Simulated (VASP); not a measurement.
# WS2 in VASP: single point with PBEsol

Aim: the single point of WS2 with PBEsol.

Program: VASP 6.6.1. These are calculated values, not measurements. Logs are shortened: lines on timing, memory, paths and dates and some standing lists are left out, and cuts for length are marked.

## (1) The cell of the first run

The cell holds a slab with vacuum, 9 atoms: a = 3.146 Å, b = 3.146 Å, c = 28.327 Å, α = 90.00°, β = 90.00°, γ = 120.00°.

## (2) Single point, PBEsol

The input, INCAR:

```
ALGO     = Normal         # electronic algorithm
EDIFF    = 1E-6           # SCF threshold, eV
ENCUT    = 500            # plane-wave cutoff, eV
GGA      = PS             # functional
GGA_COMPAT= F            
ISIF     = 2              # what is computed and relaxed
ISMEAR   = 0              # smearing method
LASPH    = T              # aspherical terms in the spheres
LCHARG   = F              # write CHGCAR
LREAL    = F              # projectors in reciprocal space
LWAVE    = F              # write WAVECAR
NBANDS   = 49             # bands
NELM     = 120            # most SCF steps
PREC     = Accurate       # precision mode
SIGMA    = 0.02           # smearing width, eV
```

The input, KPOINTS:

```
k-points
0
Gamma
  6 6 1
```

The input, POSCAR:

```
WS2
1.0
    3.1461126164     -0.0000000029      0.0000000000
   -1.5730563057      2.7246134504      0.0000000000
    0.0000000000      0.0000000000     28.3265144204
W S
3 6
Direct
    0.6666666667      0.3333333333      0.5000000000
    0.3333333333      0.6666666667      0.7240873920
    0.3333333333      0.6666666667      0.2759126080
    0.6666666667      0.3333333333      0.7793922834
    0.6666666667      0.3333333333      0.3312599546
    0.3333333333      0.6666666667      0.5553435739
    0.6666666667      0.3333333333      0.6687400454
    0.6666666667      0.3333333333      0.2206077166
    0.3333333333      0.6666666667      0.4446564261
```

Potentials or basis: VASP PAW PBE potentials, release 64 (W_sv, S).

The run is started by

```
$ cat potpaw_PBE.64/W_sv/POTCAR potpaw_PBE.64/S/POTCAR > POTCAR
$ mpirun -np 1 vasp_std > vasp.out
```

OUTCAR:

```text
EDIFF = 1E-6
   ENCUT = 500
   GGA = PS
   ISIF = 2
   ISMEAR = 0
   LASPH = T
   LREAL = F
   NELM = 120
   PREC = Accurate

 ion  position               nearest neighbor table
   1  0.667  0.333  0.500-   6 2.40   9 2.40   6 2.40   9 2.40   6 2.40   9 2.40
   2  0.333  0.667  0.724-   4 2.40   4 2.40   4 2.40   7 2.40   7 2.40   7 2.40
   3  0.333  0.667  0.276-   8 2.40   8 2.40   8 2.40   5 2.40   5 2.40   5 2.40
   4  0.667  0.333  0.779-   2 2.40   2 2.40   2 2.40
   5  0.667  0.333  0.331-   3 2.40   3 2.40   3 2.40
   6  0.333  0.667  0.555-   1 2.40   1 2.40   1 2.40
   7  0.667  0.333  0.669-   2 2.40   2 2.40   2 2.40
   8  0.667  0.333  0.221-   3 2.40   3 2.40   3 2.40
   9  0.333  0.667  0.445-   1 2.40   1 2.40   1 2.40

  LATTYP: Found a hexagonal cell.
 ALAT       =     3.1461126164
 C/A-ratio  =     9.0036555820

  Lattice vectors:

 A1 = (   3.1461126164,  -0.0000000029,   0.0000000000)
 A2 = (  -1.5730563057,   2.7246134504,   0.0000000000)
 A3 = (   0.0000000000,   0.0000000000,  28.3265144204)

Analysis of symmetry for initial positions (statically):
=====================================================================
 Subroutine PRICEL returns:
 Original cell was already a primitive cell.

 Routine SETGRP: Setting up the symmetry group for a
 hexagonal supercell.

 Subroutine GETGRP returns: Found 12 space group operations
 (whereof 12 operations were pure point group operations)
 out of a pool of 24 trial point group operations.

The static configuration has the point symmetry D_3h.

Analysis of symmetry for dynamics (positions and initial velocities):
=====================================================================
 Subroutine PRICEL returns:
 Original cell was already a primitive cell.

 Routine SETGRP: Setting up the symmetry group for a
 hexagonal supercell.

 Subroutine GETGRP returns: Found 12 space group operations
 (whereof 12 operations were pure point group operations)
 out of a pool of 24 trial point group operations.

The dynamic configuration has the point symmetry D_3h.

 Subroutine INISYM returns: Found 12 space group operations
 (whereof 12 operations are pure point group operations),
 and found     1 'primitive' translations

----------------------------------------------------------------------------------------

                                     Primitive cell

  volume of cell :     242.8132

  direct lattice vectors                    reciprocal lattice vectors
     3.146112616 -0.000000003  0.000000000     0.317852576  0.183512270  0.000000000
    -1.573056306  2.724613450  0.000000000     0.000000000  0.367024541  0.000000000
     0.000000000  0.000000000 28.326514420     0.000000000  0.000000000  0.035302614

  length of vectors
     3.146112616  3.146112616 28.326514420     0.367024541  0.367024541  0.035302614

  position of ions in fractional coordinates (direct lattice)
     0.666666667  0.333333333  0.500000000
     0.333333333  0.666666667  0.724087392
     0.333333333  0.666666667  0.275912608
     0.666666667  0.333333333  0.779392283
     0.666666667  0.333333333  0.331259955
     0.333333333  0.666666667  0.555343574
     0.666666667  0.333333333  0.668740045
     0.666666667  0.333333333  0.220607717
     0.333333333  0.666666667  0.444656426

  ion indices of the primitive-cell ions
   primitive index   ion index
                 1           1
                 2           2
                 3           3
                 4           4
                 5           5
                 6           6
                 7           7
                 8           8
                 9           9

----------------------------------------------------------------------------------------

 KPOINTS: k-points

Automatic generation of k-mesh.
 Grid dimensions read from file:
 generate k-points for:    6    6    1

 Generating k-lattice:

  Cartesian coordinates                     Fractional coordinates (reciprocal lattice)
     0.052975429  0.030585378  0.000000000     0.166666667  0.000000000  0.000000000
     0.000000000  0.061170757  0.000000000     0.000000000  0.166666667  0.000000000
     0.000000000  0.000000000  0.035302614     0.000000000  0.000000000  1.000000000

  Length of vectors
     0.061170757  0.061170757  0.035302614

  Shift w.r.t. Gamma in fractional coordinates (k-lattice)
     0.000000000  0.000000000  0.000000000

 Subroutine IBZKPT returns following result:
 ===========================================

 Found      7 irreducible k-points:

 Following reciprocal coordinates:
            Coordinates               Weight
  0.000000  0.000000  0.000000      1.000000
  0.166667 -0.000000  0.000000      6.000000
  0.333333  0.000000  0.000000      6.000000
  0.500000  0.000000  0.000000      3.000000
  0.166667  0.166667  0.000000      6.000000
  0.333333  0.166667  0.000000     12.000000
  0.333333  0.333333  0.000000      2.000000
   k-points           NKPTS =      7   k-points in BZ     NKDIM =      7   number of bands    NBANDS=     49
   number of dos      NEDOS =    301   number of ions     NIONS =      9
   total plane-waves  NPLWV = 120960
   dimension x,y,z NGX =    24 NGY =   24 NGZ =  210
   dimension x,y,z NGXF=    48 NGYF=   48 NGZF=  420
   ions per type =               3   6
   NGX,Y,Z   is equivalent  to a cutoff of  12.68, 12.68, 12.32 a.u.
   NGXF,Y,Z  is equivalent  to a cutoff of  25.36, 25.36, 24.65 a.u.
 SYSTEM =  unknown system
   PREC   = accura    normal or accurate (medium, high low for compatibility)
   ISTART =      0    job   : 0-new  1-cont  2-samecut
   ICHARG =      2    charge: 1-file 2-atom 10-const
   ISPIN  =      1    spin polarized calculation?
   LNONCOLLINEAR =      F non collinear calculations
   LSORBIT =      F    spin-orbit coupling
   LASPH  =      T    aspherical Exc in radial PAW
   ENCUT  =  500.0 eV  36.75 Ry    6.06 a.u.   5.74  5.74 51.65*2*pi/ulx,y,z
   NELM   =    120;   NELMIN=  2; NELMDL= -5     # of ELM steps
   EDIFF  = 0.1E-05   stopping-criterion for ELM
   LREAL  =      F    real-space projection
   EDIFFG = 0.1E-04   stopping-criterion for IOM
   NSW    =      0    number of steps for IOM
   IBRION =     -1    ionic relax: 0-MD 1-quasi-New 2-CG
   NFREE  =      0    steps in history (QN), initial steepest desc. (CG)
   ISIF   =      2    stress and relaxation
   ISYM   =      2    0-nonsym 1-usesym 2-fastsym
   POTIM  = 0.5000    time-step for ionic-motion
   TEBEG  =    0.0;   TEEND  =   0.0 temperature during run
   PSTRESS=    0.0 pullay stress
   NELECT =      78.0000    total number of electrons
   NUPDOWN=      -1.0000    fix difference up-down
   EMIN   =  10.00;   EMAX   =-10.00  energy-range for DOS
   EFERMI =   0.00;   METHOD = LEGACY
   ISMEAR =     0;   SIGMA  =   0.02  broadening in eV -4-tet -1-fermi 0-gaus
   EFERMI_NEDOS =   21; number of points for ismear=-14 and -15
   IALGO  =     38    algorithm
   IMIX   =      4    mixing-type and parameters
     AMIX     =   0.40;   BMIX     =  1.00
     AMIX_MAG =   1.60;   BMIX_MAG =  1.00
  volume/ion in A,a.u.               =      26.98       182.06
  Fermi-wavevector in a.u.,A,eV,Ry     =   1.121198  2.118757 17.103675  1.257085
  Thomas-Fermi vector in A             =   2.257850
   LORBIT       =      0    0 simple, 1 ext, 2 COOP (PROOUT), +10 PAW based schemes
   GGA     = PS    functional components
   LHFCALC =     F    Hartree Fock is set to
   AEXX    =    0.0000 exact exchange contribution
   IVDW    =     0    specifies the selected vdW correction
   LEPSILON=     F    determine dielectric tensor
   LRPA    =     F    only Hartree local field effects (RPA)
 non-spin polarized calculation
 Gauss-broadening in eV      SIGMA  =   0.02
  energy-cutoff  :      500.00
  volume of cell :      242.81
 maximum number of plane-waves:      6196
 NGX is ok and might be reduce to    24

 number of electron      77.9999992 magnetization

 Free energy of the ion-electron system (eV)
  ---------------------------------------------------
  ext. energy  EPLUGINS =         0.00000000
  ---------------------------------------------------
  free energy    TOTEN  =       -75.79347530 eV

  energy without entropy =      -75.79347530  energy(sigma->0) =      -75.79347530

 E-fermi :   3.1220     XC(G=0):  -7.6601

 val. band max:        2.8689327862   @ k =   0.0000   0.0000   0.0000
 cond. band min:       4.2119964940   @ k =   0.1667   0.1667   0.0000
 fundamental gap:      1.3430637078
 Fermi energy:         3.1219611390

 k-point     1 :       0.0000    0.0000    0.0000
  band No.  band energies     occupation
      1     -71.4341      2.00000
      2     -71.4323      2.00000
      3     -71.4323      2.00000
      4     -35.7151      2.00000
      5     -35.7133      2.00000
      6     -35.7133      2.00000
[... 41 lines left out ...]
     48       5.6349      0.00000
     49       5.6531      0.00000

 k-point     2 :       0.1667   -0.0000    0.0000
  band No.  band energies     occupation
      1     -71.4291      2.00000
      2     -71.4273      2.00000
      3     -71.4273      2.00000
      4     -35.6974      2.00000
      5     -35.6956      2.00000
      6     -35.6956      2.00000
[... 41 lines left out ...]
     48       5.5295      0.00000
     49       6.1588      0.00000

 k-point     3 :       0.3333    0.0000    0.0000
  band No.  band energies     occupation
      1     -71.4192      2.00000
      2     -71.4173      2.00000
      3     -71.4173      2.00000
      4     -35.8030      2.00000
      5     -35.8013      2.00000
      6     -35.8013      2.00000
[... 41 lines left out ...]
     48       6.5148      0.00000
     49       6.9739      0.00000

 k-point     4 :       0.5000    0.0000    0.0000
  band No.  band energies     occupation
      1     -71.4142      2.00000
      2     -71.4124      2.00000
      3     -71.4123      2.00000
      4     -35.8954      2.00000
      5     -35.8937      2.00000
      6     -35.8937      2.00000
[... 41 lines left out ...]
     48       6.8228      0.00000
     49       7.2021      0.00000

 k-point     5 :       0.1667    0.1667    0.0000
  band No.  band energies     occupation
      1     -71.4217      2.00000
      2     -71.4198      2.00000
      3     -71.4198      2.00000
      4     -35.7384      2.00000
      5     -35.7367      2.00000
      6     -35.7367      2.00000
[... 41 lines left out ...]
     48       5.7929      0.00000
     49       7.0519      0.00000

 k-point     6 :       0.3333    0.1667    0.0000
  band No.  band energies     occupation
      1     -71.4142      2.00000
      2     -71.4123      2.00000
      3     -71.4123      2.00000
      4     -35.8482      2.00000
      5     -35.8465      2.00000
      6     -35.8465      2.00000
[... 41 lines left out ...]
     48       6.4590      0.00000
     49       7.2020      0.00000

 k-point     7 :       0.3333    0.3333    0.0000
  band No.  band energies     occupation
      1     -71.4116      2.00000
      2     -71.4098      2.00000
      3     -71.4098      2.00000
      4     -35.8001      2.00000
      5     -35.7985      2.00000
      6     -35.7985      2.00000
[... 41 lines left out ...]
     48       6.6164      0.00000
     49       8.1136      0.00000

------------------------ aborting loop because EDIFF is reached ----------------------------------------

  FORCE on cell =-STRESS in cart. coord.  units (eV):
  Direction    XX          YY          ZZ          XY          YZ          ZX
  --------------------------------------------------------------------------------------
  -------------------------------------------------------------------------------------
  Total        0.0946528      0.0946528      0.1315586     -0.0000000     -0.0000000     -0.0000000
  in kB        0.6245567      0.6245567      0.8680755     -0.0000000     -0.0000000     -0.0000000
  external PRESSURE =       0.7057296 kB  Pullay stress =       0.0000000 kB

 VOLUME and BASIS-vectors are now :
 -----------------------------------------------------------------------------
  energy-cutoff  :      500.00
  volume of cell :      242.81
      direct lattice vectors                 reciprocal lattice vectors
     3.146112616 -0.000000003  0.000000000     0.317852576  0.183512270  0.000000000
    -1.573056306  2.724613450  0.000000000     0.000000000  0.367024541  0.000000000
     0.000000000  0.000000000 28.326514420     0.000000000  0.000000000  0.035302614

 POSITION                                       TOTAL-FORCE (eV/Angst)
 -----------------------------------------------------------------------------------
      1.57306      0.90820     14.16326         0.000000      0.000000      0.000000
      0.00000      1.81641     20.51087        -0.000000      0.000000     -0.000114
      0.00000      1.81641      7.81564        -0.000000      0.000000      0.000114
      1.57306      0.90820     22.07747        -0.000000     -0.000000      0.025025
      1.57306      0.90820      9.38344         0.000000     -0.000000      0.025154
      0.00000      1.81641     15.73095         0.000000     -0.000000      0.023948
      1.57306      0.90820     18.94307         0.000000     -0.000000     -0.025154
      1.57306      0.90820      6.24905         0.000000     -0.000000     -0.025025
      0.00000      1.81641     12.59557         0.000000      0.000000     -0.023948
 -----------------------------------------------------------------------------------
    total drift:                               -0.000000      0.000000     -0.000000

  FREE ENERGIE OF THE ION-ELECTRON SYSTEM (eV)
  ---------------------------------------------------
  free  energy   TOTEN  =       -75.7934752996 eV

  energy  without entropy=      -75.7934752996  energy(sigma->0) =      -75.79347530
```

Wall time 3.1 min (1 thread of Intel Xeon 8481C, shared host); peak memory 0.36 GiB.

Results:

| Item | Value |
| --- | --- |
| Free energy | -75.7935 eV |
| Largest force | 0.025 eV/Å |
| Band gap on the k mesh | 1.34 eV (least direct gap 1.89 eV) |

Forces in eV/Å, atoms in the order of the input:
```
W    0.000  0.000  0.000
W    0.000  0.000  0.000
W    0.000  0.000  0.000
S    0.000  0.000  0.025
S    0.000  0.000  0.025
S    0.000  0.000  0.024
S    0.000  0.000 -0.025
S    0.000  0.000 -0.025
S    0.000  0.000 -0.024
```

Caveat: there is no dipole correction, which matters where the two faces differ; the PAW data sets were made with another functional, which shifts forces and pressure a little; spin-orbit coupling is left out, which moves the levels of the heavy elements.
